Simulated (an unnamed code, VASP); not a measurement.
# Zr3Ti in VASP and in the unnamed code

```
Zr Ti
1.0
    -1.92295    1.92295    4.29543
     1.92295   -1.92295    4.29543
     1.92295    1.92295   -4.29543
Zr Ti
3 1
Cartesian
  0.0000 0.0000 4.2954
  1.9230 0.0000 2.1477
  0.0000 1.9230 2.1477
  0.0000 0.0000 0.0000
```

Alike in both runs: task relaxation of cell and atoms; functional PBE; k mesh 6 × 6 × 6; occupations gaussian, width 0.1 eV; no spin polarisation.

|  | VASP | unnamed code |
| --- | --- | --- |
| version | VASP 6.6.1 | unnamed code |
| potentials or method | VASP PAW PBE potentials, release 64 (Zr_sv, Ti_sv) | scalar-relativistic, plane waves, PAW |
| plane-wave cutoff (eV) | 600 | 420 |
| valence electrons in the cell | 48 | 48 |

```tsv
	VASP	unnamed code	unnamed code less VASP
gap on the k mesh at the Fermi level, each at its own relaxed structure (eV)	none	none	-
relaxed volume (Å³/atom)	21.73	21.74	+0.007
relaxed length of the cell vector where the two differ most in proportion (Å)	5.433	5.437	+0.0045
```

A gap of «none» marks a metal or a gap that the smearing closes.

The k mesh is coarse, so the values compare programs but aren't converged. Noted on VASP's run: the volume moved by over 15 %.

Run times:

- unnamed code: 41 s of wall time on 1 thread of an Intel Xeon Platinum 8488C (Sapphire Rapids), started by `dft run input.yaml --threads 1 --pin off --max-ram 2560MiB --backend cpu --events-out ev --progress --plain --runs-dir out`.

Each run was timed once on a host shared with other jobs, which can slow it. The unnamed code's time covers its whole relaxation, of 9 steps. The unnamed code was a development build. These times show the scale of the cost.
